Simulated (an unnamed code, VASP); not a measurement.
## Two plane-wave programs on TaAs

The input INCAR:

```
SYSTEM = TaAs
PREC = Accurate ; ENCUT = 500
EDIFF = 1E-6 ; ISMEAR = 0
SIGMA = 0.05 ; LREAL = .False.
LASPH = .True. ; NELM = 120
ALGO = Normal ; ISIF = 2
LWAVE = .False. ; LCHARG = .False.
GGA = PE ; NBANDS = 15
GGA_COMPAT = .False.
```

The input KPOINTS:

```
Automatic mesh
0
Gamma
  12 12 12
  0 0 0
```

Contents of POSCAR:

```
TaAs
1.0
    0.0000000000      2.6675220976      2.6675220976
    2.6675220976      0.0000000000      2.6675220976
    2.6675220976      2.6675220976      0.0000000000
Ta As
1 1
Direct
    0.5000000000      0.5000000000      0.5000000000
    0.0000000000      0.0000000000      0.0000000000
```

Input for the unnamed code:

```yaml
crystal:
  lattice:
    - [0.0, 2.6675220976, 2.6675220976]
    - [2.6675220976, 0.0, 2.6675220976]
    - [2.6675220976, 2.6675220976, 0.0]
  atoms:
    - { symbol: Ta, position: [0.5, 0.5, 0.5] }
    - { symbol: As, position: [0.0, 0.0, 0.0] }
basis:
  ecutwfc: 420
  ecutrho_ratio: 4
kpoints:
  mp_grid: { grid: [12, 12, 12] }
hamiltonian:
  xc: pbe
scf:
  occupations: { method: gaussian, width: 0.05 }
output:
  forces: true
  stress: true
  eigenvalues: true
  write_density: true
  write_potential: true
  elf: true
  volumetric_format: npy
```

Alike in both runs: task single point; functional PBE; k mesh 12 × 12 × 12; occupations gaussian, width 0.05 eV; no spin polarisation.

|  | VASP | unnamed code |
| --- | --- | --- |
| version | VASP 6.6.1 | unnamed code |
| potentials or method | VASP PAW PBE potentials, release 64 (Ta_pv, As) | scalar-relativistic, plane waves, PAW |
| plane-wave cutoff (eV) | 500 | 420 |
| valence electrons in the cell | 16 | 28 |

```tsv
	VASP	unnamed code	unnamed code less VASP
gap on the k mesh at the Fermi level (eV)	none	none	-
pressure (GPa)	-5.2	-5.6	-0.32
```

A gap of «none» marks a metal or a gap that the smearing closes. VASP's potentials hold 16 valence electrons a cell and the unnamed code's 28, so a difference there can come from the potentials and not from the codes.

Neither program's run includes spin-orbit coupling.

Cost of the runs:

|  | unnamed code | VASP |
| --- | --- | --- |
| wall time | 2.3 s | not given |
| run on | 2 threads | 1 core |
| processor | Arm Neoverse V2 | Intel Xeon 8259CL |
| launch command | `dft run input.yaml --threads 2 --pin off --max-ram 2662MiB --backend cpu --events-out ev --progress --plain --runs-dir out` | `mpirun -np 1 vasp_std > vasp.out` |

Each time is that of a single run on a shared host, so it is rough. A time includes anything else that the run computed. The unnamed code was a development build.
